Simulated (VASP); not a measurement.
A run of VASP 6.6.1 is set up as follows.

Contents of INCAR:

```
SYSTEM = TiAl
ALGO     = Fast           ! electronic algorithm
EDIFF    = 1E-6           ! SCF threshold, eV
ENCUT    = 520            ! plane-wave cutoff, eV
GGA      = PS             ! functional
ISIF     = 2              ! what is computed and relaxed
ISMEAR   = 0              ! smearing method
LASPH    = .True.         ! aspherical terms in the spheres
LCHARG   = .True.         ! write CHGCAR
LELF     = .True.         ! ELF
LREAL    = .False.        ! projectors in reciprocal space
LVHAR    = .True.       
LWAVE    = .False.        ! write WAVECAR
NBANDS   = 14             ! bands
NELM     = 100            ! most SCF steps
PREC     = Accurate       ! precision mode
SIGMA    = 0.15           ! smearing width, eV
```

The input KPOINTS:

```
k-points
0
Gamma
  16 16 16
  0 0 0
```

POSCAR

```
TiAl
1.0
    3.1910546796      0.1994409175      0.1994409175
    0.1994409175      3.1910546796      0.1994409175
    0.1994409175      0.1994409175      3.1910546796
Ti Al
1 1
Direct
    0.0000000000      0.0000000000      0.0000000000
    0.5000000000      0.5000000000      0.5000000000
```

Potentials or basis: VASP PAW PBE potentials, release 64 (Ti_sv, Al).

Run with:

```console
$ cat potpaw_PBE.64/Ti_sv/POTCAR potpaw_PBE.64/Al/POTCAR > POTCAR
$ mpirun -np 1 vasp_std > vasp.out
```

(1) Predict the pressure.

(2) Estimate the band gap on the k mesh.

## Answers

(1) 1.0 GPa.

(2) zero (an odd number of electrons rules out a gap without spin polarisation).

Caveat: the PAW data sets were made with another functional, which shifts forces and pressure a little.

The PBEsol single point behind this (2 atoms in its input) needed 74 s of wall time on one MPI rank of Intel Xeon 6975P-C (Granite Rapids). The host was shared with other jobs.
